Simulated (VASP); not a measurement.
The system is SiC.

```
CELL_PARAMETERS angstrom
3.07569 0.00000 0.00000
-1.53785 2.66363 0.00000
0.00000 0.00000 10.07065
ATOMIC_POSITIONS crystal
Si 0.00000 0.00000 0.18789
Si 0.00000 0.00000 0.68789
Si 0.33333 0.66667 0.43784
Si 0.66667 0.33333 0.93784
C 0.00000 0.00000 0.00046
C 0.00000 0.00000 0.50046
C 0.33333 0.66667 0.24980
C 0.66667 0.33333 0.74980
```

| Item | Value |
| --- | --- |
| Program | VASP 6.6.1 |
| Task | relaxation of cell and atoms |
| Functional | PBE exchange alone |
| Potentials or basis | VASP PAW PBE potentials, release 64 (Si, C) |
| Cutoff | 600 eV |
| k mesh | 10 × 10 × 3 |
| Occupations | fermi-dirac, width 0.05 eV |
| Spin | no spin polarisation |

At the start: pressure 20.7 GPa; volume 10.31 Å³/atom.

Question: How do energy, volume and symmetry change on relaxing?

Answer: Over 7 steps the energy falls by 65.1 meV/atom and the volume is 11.42 Å³/atom (+10.7 %); space group P6_3mc (No. 186, to 0.1 Å) before and after.

Step by step:
```csv
step,energy change (eV),largest force (eV/Å),pressure (GPa),volume (Å³)
1,0.0000,0.0186,20.70,82.50
2,-0.1943,0.0453,-11.89,99.46
3,-0.5208,0.0271,-0.15,91.37
4,-0.5208,0.0266,0.19,91.19
5,-0.5209,0.0134,0.19,91.19
6,-0.5209,0.0062,0.19,91.19
7,-0.5209,0.0009,-0.09,91.34
```

Final structure:
```xyz
8
Lattice="3.1810 0.0000 0.0000 -1.5905 2.7548 0.0000 0.0000 0.0000 10.4234" Properties=species:S:1:pos:R:3 pbc="T T T"
Si    1.5905    2.7548    1.9574
Si    0.0000    0.0000    7.1691
Si    0.0000    1.8365    4.5645
Si    1.5905    0.9183    9.7762
C    -1.5905    2.7548    0.0054
C    -1.5905    2.7548    5.2171
C     0.0000    1.8365    2.6036
C     1.5905    0.9183    7.8153
```

Cost: the VASP run behind this (8 atoms in its input) needed 5.6 min (wall time) on one MPI rank of Intel Xeon Platinum 8488C (Sapphire Rapids). The command was `mpirun -np 1 vasp_std > vasp.out`. The host was shared, so the time is rough.
